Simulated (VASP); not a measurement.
# VN2 (I4/mcm) in VASP: a series of runs, part 2 of 2

VASP 6.6.1.

### Step 4. Single point, PBE (strain +0.025 along x and y, -0.025 along z)

File INCAR:

```
PREC     = Accurate       # precision mode
ENCUT    = 520            # plane-wave cutoff, eV
EDIFF    = 1E-6           # SCF threshold, eV
ISMEAR   = 0              # smearing method
SIGMA    = 0.15           # smearing width, eV
LREAL    = False          # projectors in reciprocal space
LASPH    = True           # aspherical terms in the spheres
NELM     = 100            # most SCF steps
ALGO     = Fast           # electronic algorithm
ISIF     = 2              # what is computed and relaxed
LWAVE    = False          # write WAVECAR
LCHARG   = False          # write CHGCAR
GGA      = PE             # functional
NBANDS   = 32             # bands
```

File KPOINTS:

```
Automatic mesh
0
Gamma
  16 16 16
```

File POSCAR:

```
VN2
1.0
   -2.2071827141      2.2071827141      2.4221350486
    2.2071827141     -2.2071827141      2.4221350486
    2.2071827141      2.2071827141     -2.4221350486
V N
2 4
Direct
    0.2500000000      0.2500000000      0.0000000000
    0.7500000000      0.7500000000      0.0000000000
    0.1135731475      0.6135731475      0.7271462950
    0.6135731475      0.8864268525      0.5000000000
    0.8864268525      0.3864268525      0.2728537050
    0.3864268525      0.1135731475      0.5000000000
```

Potentials or basis: VASP PAW PBE potentials, release 64 (V_sv, N).

Started as:

```sh
cat potpaw_PBE.64/V_sv/POTCAR potpaw_PBE.64/N/POTCAR > POTCAR
mpirun -np 1 vasp_std > vasp.out
```

OUTCAR:

```text
PREC = Accurate
   ENCUT = 520
   EDIFF = 1E-6
   ISMEAR = 0
   LREAL = False
   LASPH = True
   NELM = 100
   ISIF = 2
   GGA = PE

 ion  position               nearest neighbor table
   1  0.250  0.250  0.000-   5 2.15   4 2.15   3 2.15   5 2.15   6 2.15   6 2.15   3 2.15   4 2.15
                             2 2.42   2 2.42
   2  0.750  0.750  0.000-   6 2.15   5 2.15   3 2.15   4 2.15   5 2.15   4 2.15   6 2.15   3 2.15
                             1 2.42   1 2.42
   3  0.114  0.614  0.727-   5 1.42   1 2.15   1 2.15   2 2.15   2 2.15
   4  0.614  0.886  0.500-   6 1.42   2 2.15   1 2.15   2 2.15   1 2.15
   5  0.886  0.386  0.273-   3 1.42   2 2.15   1 2.15   2 2.15   1 2.15
   6  0.386  0.114  0.500-   4 1.42   1 2.15   2 2.15   1 2.15   2 2.15

  LATTYP: Found a body centered tetragonal cell.
 ALAT       =     4.4143654282
 C/A-ratio  =     1.0973876486

  Lattice vectors:

 A1 = (  -2.2071827141,   2.2071827141,   2.4221350486)
 A2 = (   2.2071827141,  -2.2071827141,   2.4221350486)
 A3 = (   2.2071827141,   2.2071827141,  -2.4221350486)

Analysis of symmetry for initial positions (statically):
=====================================================================
 Subroutine PRICEL returns:
 Original cell was already a primitive cell.

 Routine SETGRP: Setting up the symmetry group for a
 body centered tetragonal supercell.

 Subroutine GETGRP returns: Found 16 space group operations
 (whereof  8 operations were pure point group operations)
 out of a pool of 16 trial point group operations.

The static configuration has the point symmetry C_4h.
 The point group associated with its full space group is D_4h.

Analysis of symmetry for dynamics (positions and initial velocities):
=====================================================================
 Subroutine PRICEL returns:
 Original cell was already a primitive cell.

 Routine SETGRP: Setting up the symmetry group for a
 body centered tetragonal supercell.

 Subroutine GETGRP returns: Found 16 space group operations
 (whereof  8 operations were pure point group operations)
 out of a pool of 16 trial point group operations.

The dynamic configuration has the point symmetry C_4h.
 The point group associated with its full space group is D_4h.

 Subroutine INISYM returns: Found 16 space group operations
 (whereof  8 operations are pure point group operations),
 and found     1 'primitive' translations

----------------------------------------------------------------------------------------

                                     Primitive cell

  volume of cell :      47.1992

  direct lattice vectors                    reciprocal lattice vectors
    -2.207182714  2.207182714  2.422135049     0.000000000  0.226533126  0.206429448
     2.207182714 -2.207182714  2.422135049     0.226533126  0.000000000  0.206429448
     2.207182714  2.207182714 -2.422135049     0.226533126  0.226533126  0.000000000

  length of vectors
     3.950955487  3.950955487  3.950955487     0.306480626  0.306480626  0.320366219

  position of ions in fractional coordinates (direct lattice)
     0.250000000  0.250000000  0.000000000
     0.750000000  0.750000000  0.000000000
     0.113573147  0.613573147  0.727146295
     0.613573147  0.886426853  0.500000000
     0.886426853  0.386426853  0.272853705
     0.386426853  0.113573147  0.500000000

  ion indices of the primitive-cell ions
   primitive index   ion index
                 1           1
[... 33 lines left out ...]
            Coordinates               Weight
  0.000000  0.000000  0.000000      1.000000
  0.062500 -0.000000  0.000000      8.000000
  0.125000 -0.000000  0.000000      8.000000
  0.187500 -0.000000  0.000000      8.000000
  0.250000 -0.000000  0.000000      8.000000
  0.312500  0.000000  0.000000      8.000000
[... 16 lines left out ...]
 -0.125000  0.062500  0.000000     16.000000
 -0.062500  0.062500  0.000000      4.000000
 [... further k-points ...]
   k-points           NKPTS =    349   k-points in BZ     NKDIM =    349   number of bands    NBANDS=     32
   number of dos      NEDOS =    301   number of ions     NIONS =      6
   total plane-waves  NPLWV =  27000
   dimension x,y,z NGX =    30 NGY =   30 NGZ =   30
   dimension x,y,z NGXF=    60 NGYF=   60 NGZF=   60
   ions per type =               2   4
   NGX,Y,Z   is equivalent  to a cutoff of  12.62, 12.62, 12.62 a.u.
   NGXF,Y,Z  is equivalent  to a cutoff of  25.25, 25.25, 25.25 a.u.
 SYSTEM =  unknown system
   PREC   = accura    normal or accurate (medium, high low for compatibility)
   ISTART =      0    job   : 0-new  1-cont  2-samecut
   ICHARG =      2    charge: 1-file 2-atom 10-const
   ISPIN  =      1    spin polarized calculation?
   LNONCOLLINEAR =      F non collinear calculations
   LSORBIT =      F    spin-orbit coupling
   LASPH  =      T    aspherical Exc in radial PAW
   ENCUT  =  520.0 eV  38.22 Ry    6.18 a.u.   7.35  7.35  7.35*2*pi/ulx,y,z
   NELM   =    100;   NELMIN=  2; NELMDL= -5     # of ELM steps
   EDIFF  = 0.1E-05   stopping-criterion for ELM
   LREAL  =      F    real-space projection
   EDIFFG = 0.1E-04   stopping-criterion for IOM
   NSW    =      0    number of steps for IOM
   IBRION =     -1    ionic relax: 0-MD 1-quasi-New 2-CG
   NFREE  =      0    steps in history (QN), initial steepest desc. (CG)
   ISIF   =      2    stress and relaxation
   ISYM   =      2    0-nonsym 1-usesym 2-fastsym
   POTIM  = 0.5000    time-step for ionic-motion
   TEBEG  =    0.0;   TEEND  =   0.0 temperature during run
   PSTRESS=    0.0 pullay stress
   NELECT =      46.0000    total number of electrons
   NUPDOWN=      -1.0000    fix difference up-down
   EMIN   =  10.00;   EMAX   =-10.00  energy-range for DOS
   EFERMI =   0.00;   METHOD = LEGACY
   ISMEAR =     0;   SIGMA  =   0.15  broadening in eV -4-tet -1-fermi 0-gaus
   EFERMI_NEDOS =   21; number of points for ismear=-14 and -15
   IALGO  =     68    algorithm
   IMIX   =      4    mixing-type and parameters
     AMIX     =   0.40;   BMIX     =  1.00
     AMIX_MAG =   1.60;   BMIX_MAG =  1.00
  volume/ion in A,a.u.               =       7.87        53.09
  Fermi-wavevector in a.u.,A,eV,Ry     =   1.623114  3.067241 35.844554  2.634500
  Thomas-Fermi vector in A             =   2.716617
   LORBIT       =      0    0 simple, 1 ext, 2 COOP (PROOUT), +10 PAW based schemes
   GGA     = PE    functional components
   LHFCALC =     F    Hartree Fock is set to
   AEXX    =    0.0000 exact exchange contribution
   IVDW    =     0    specifies the selected vdW correction
   LEPSILON=     F    determine dielectric tensor
   LRPA    =     F    only Hartree local field effects (RPA)
 non-spin polarized calculation
 RMM-DIIS sequential band-by-band and
 Gauss-broadening in eV      SIGMA  =   0.15
  energy-cutoff  :      520.00
  volume of cell :       47.20
 maximum number of plane-waves:      1289
 NGX is ok and might be reduce to    30
   NGX = 15   NGY = 15   NGZ = 15

 number of electron      46.0000016 magnetization

 Free energy of the ion-electron system (eV)
  ---------------------------------------------------
  ext. energy  EPLUGINS =         0.00000000
  ---------------------------------------------------
  free energy    TOTEN  =       -53.19588698 eV

  energy without entropy =      -53.17622635  energy(sigma->0) =      -53.18605666

 E-fermi :  10.9185     XC(G=0): -13.5288

 val. band max:       10.9181064653   @ k =  -0.2500  -0.2500   0.2500
 cond. band min:      10.9211924842   @ k =   0.5000   0.5000   0.1250
 fundamental gap:      0.0030860189
 Fermi energy:        10.9184834647

 k-point     1 :       0.0000    0.0000    0.0000
  band No.  band energies     occupation
      1     -54.6178      2.00000
      2     -54.4215      2.00000
      3     -28.7841      2.00000
      4     -28.4659      2.00000
      5     -28.4659      2.00000
      6     -28.4158      2.00000
[... 829 lines left out ...]
     31      13.1924      0.00000
     32      15.3291      0.00000

 [... further k-points ...]
[... 5 lines left out ...]
  --------------------------------------------------------------------------------------
  -------------------------------------------------------------------------------------
  Total       -5.3182507     -5.3182507      3.4282619      0.0000000     -0.0000000      0.0000000
  in kB     -180.5279588   -180.5279588    116.3723099      0.0000000     -0.0000000      0.0000000
  external PRESSURE =     -81.5612025 kB  Pullay stress =       0.0000000 kB

 VOLUME and BASIS-vectors are now :
 -----------------------------------------------------------------------------
  energy-cutoff  :      520.00
  volume of cell :       47.20
      direct lattice vectors                 reciprocal lattice vectors
    -2.207182714  2.207182714  2.422135049     0.000000000  0.226533126  0.206429448
     2.207182714 -2.207182714  2.422135049     0.226533126  0.000000000  0.206429448
     2.207182714  2.207182714 -2.422135049     0.226533126  0.226533126  0.000000000

 POSITION                                       TOTAL-FORCE (eV/Angst)
 -----------------------------------------------------------------------------------
      0.00000      0.00000      1.21107        -0.000000     -0.000000     -0.000000
      0.00000      0.00000      3.63320        -0.000000     -0.000000     -0.000000
      2.70854      0.50135      0.00000        -0.198873     -0.198873      0.000000
      1.70583      0.50135      2.42214         0.198873     -0.198873      0.000000
     -0.50135      1.70583      2.42214         0.198873      0.198873     -0.000000
      0.50135      1.70583      0.00000        -0.198873      0.198873      0.000000
 -----------------------------------------------------------------------------------
    total drift:                                0.000000     -0.000000      0.000000

  FREE ENERGIE OF THE ION-ELECTRON SYSTEM (eV)
  ---------------------------------------------------
  free  energy   TOTEN  =       -53.1958869818 eV

  energy  without entropy=      -53.1762263455  energy(sigma->0) =      -53.18605666
```

It took 9 min on 1 thread of Oxide Virtual Turin-like, shared host; peak memory 0.45 GiB.

Results:

```yaml
Free_energy: -53.1959 eV
Pressure: -8.2 GPa
Largest_force: 0.281 eV/Å
Band_gap_on_the_k_mesh: zero (bands 23 and 24 overlap by 0.39 eV)
```

Forces on the atoms (eV/Å):
```
V    0.000  0.000  0.000
V    0.000  0.000  0.000
N   -0.199 -0.199  0.000
N    0.199 -0.199  0.000
N    0.199  0.199  0.000
N   -0.199  0.199  0.000
```

Caveat: the cell differs from its parent crystal (strain +0.025 along x and y, -0.025 along z); the stress differs along the axes, from -18 to 12 GPa; the run has no spin polarisation.

### Step 5. Summary

```csv
cell,gap on the mesh (eV),pressure (GPa),largest force (eV/Å)
"a = 3.913 Å, angles 111.3, 111.3, 105.8°, 6 atoms",none,-0.4,0.21
"a = 3.970 Å, angles 114.3, 114.3, 100.2°, 6 atoms",none,-6.0,0.07
"a = 3.951 Å, angles 112.1, 112.1, 104.4°, 6 atoms",none,-8.2,0.28
```

Alike in all rows: task single point; level PBE; potentials or basis VASP PAW PBE potentials, release 64 (V_sv, N); no spin polarisation; k mesh 16 × 16 × 16; cutoff (eV) 520; smearing gaussian 0.15 eV.

Caveats: the run has no spin polarisation; the stress differs along the axes, from -17 to 32 GPa (at least some runs); the stress differs along the axes, from -12 to -3 GPa (at least some runs); the stress differs along the axes, from -18 to 12 GPa (at least some runs).

Absolute energies hang on the potentials; compare differences alone.
